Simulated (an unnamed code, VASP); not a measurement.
**EuSb in VASP and in the unnamed code**

Contents of POSCAR:

```
EuSb
1.0
    0.0000000000      3.6286128683      3.6286128683
    3.6286128683      0.0000000000      3.6286128683
    3.6286128683      3.6286128683      0.0000000000
Eu Sb
1 1
Direct
    0.0000000000      0.0000000000      0.0000000000
    0.2500000000      0.2500000000      0.2500000000
```

Contents of INCAR.step1:

```
PREC = Accurate ; ENCUT = 800
ISMEAR = 0 ; SIGMA = 0.05
LREAL = F ; LASPH = T
NELM = 300 ; NBANDS = 18
GGA = PE ; ALGO = All
EDIFF = 1E-5 ; LWAVE = T
LCHARG = F ; GGA_COMPAT = F
LMAXMIX = 6 ; ISEARCH = 1
KPAR = 4
```

INCAR.step2

```
PREC = Accurate ; ENCUT = 800
EDIFF = 1E-6 ; ISMEAR = 0
SIGMA = 0.05 ; LREAL = F
LASPH = T ; NELM = 300
ALGO = All ; ISIF = 2
LWAVE = F ; LCHARG = F
METAGGA = R2SCAN ; LMIXTAU = T
NBANDS = 18 ; ISTART = 1
GGA_COMPAT = F ; LMAXMIX = 6
ISEARCH = 1 ; KPAR = 4
```

KPOINTS

```
Automatic mesh
0
Gamma
  8 8 8
```

Input for the unnamed code:

```yaml
crystal:
  lattice:
    - [0.0, 3.6286127957, 3.6286127957]
    - [3.6286127957, 0.0, 3.6286127957]
    - [3.6286127957, 3.6286127957, 0.0]
  atoms:
    - { symbol: Eu, position: [0.0, 0.0, 0.0] }
    - { symbol: Sb, position: [0.25, 0.25, 0.25] }
basis:
  ecutwfc: 500
  ecutrho_ratio: 4
kpoints:
  mp_grid: { grid: [8, 8, 8] }
hamiltonian:
  xc: r2scan
scf:
  occupations: { method: gaussian, width: 0.05 }
output:
  forces: true
  stress: true
  eigenvalues: true
```

Alike in both runs: task single point; functional r2SCAN; k mesh 8 × 8 × 8; occupations gaussian, width 0.05 eV; no spin polarisation.

|  | VASP | unnamed code |
| --- | --- | --- |
| version | VASP 6.6.1 | unnamed code |
| potentials or method | VASP PAW PBE potentials, release 64 (Eu, Sb) | scalar-relativistic, plane waves, PAW |
| plane-wave cutoff (eV) | 800 | 500 |
| valence electrons in the cell | 22 | 32 |

VASP gave:

- gap on the k mesh at the Fermi level (eV): 0.25
- least direct gap on the mesh (eV): 0.28
- pressure (GPa): -2.1

**Question.** Which values does the unnamed code return?

**Answer.** gap on the k mesh at the Fermi level (eV): 0.48; least direct gap on the mesh (eV): 0.48; pressure (GPa): -2.6.

VASP's potentials were made for PBE, not for r2SCAN. VASP's potentials hold 22 valence electrons a cell and the unnamed code's 32, so a difference there can come from the potentials and not from the codes. The unnamed code's warnings: look outside group.

Neither program's run includes spin-orbit coupling.

Run times:

- unnamed code: 61 s of wall time on 2 threads of an Arm Neoverse V2, started by `dft run input.yaml --threads 2 --pin off --max-ram 2662MiB --backend cpu --events-out ev --progress --plain --runs-dir out`.

Each time is that of a single run on a shared host, so it is rough. A run may also have computed things that aren't shown. The unnamed code was a development build.
